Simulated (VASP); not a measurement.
Hg7F16 (a cell with a defect), 23 atoms in the cell. The cell holds a defect, 23 atoms: a = 7.835 Å, b = 7.835 Å, c = 7.835 Å, α = 60.00°, β = 60.00°, γ = 60.00°.  This cell differs from its parent crystal: atoms taken out, then relaxed in part.

| Quantity | Value |
| --- | --- |
| Program | VASP 6.6.1 |
| Task | single point |
| Functional | PBE |
| Potentials or basis | VASP PAW PBE potentials, release 64 (Hg, F) |
| Cutoff | 520 eV |
| k mesh | 3 × 3 × 3 |
| Occupations | fermi-dirac, width 0.01 eV |
| Spin | collinear spin |
| Starting moments | [0.0, 0.0, 0.0, 0.0, 0.0, 0.0, 0.0, 0.5, 0.5, 0.5, 0.0, 0.5, 0.0, 0.0, 0.0, 0.0, 0.0, 0.0, 0.5, 0.0, 0.5, 0.5, 0.5] μB |
| Dipole correction | no |
| Further INCAR settings | LREAL = Auto; ALGO = Fast; EDIFF = 1e-06; NBANDS = 119 |

Potentials or basis: VASP PAW PBE potentials, release 64 (Hg, F).

Run with:

```console
$ cat potpaw_PBE.64/Hg/POTCAR potpaw_PBE.64/F/POTCAR > POTCAR
$ mpirun -np 1 vasp_std > vasp.out
```

Hardware: 1 thread of AMD EPYC 9R45 96-Core Processor (Zen 5) (shared host).

Question: How long does it take, and how much memory?

Answer: Run time: 8 min on 1 thread of AMD EPYC 9R45 96-Core Processor (Zen 5) (shared host), peak memory 0.73 GiB. Counts: scf iterations 21, k points 4.
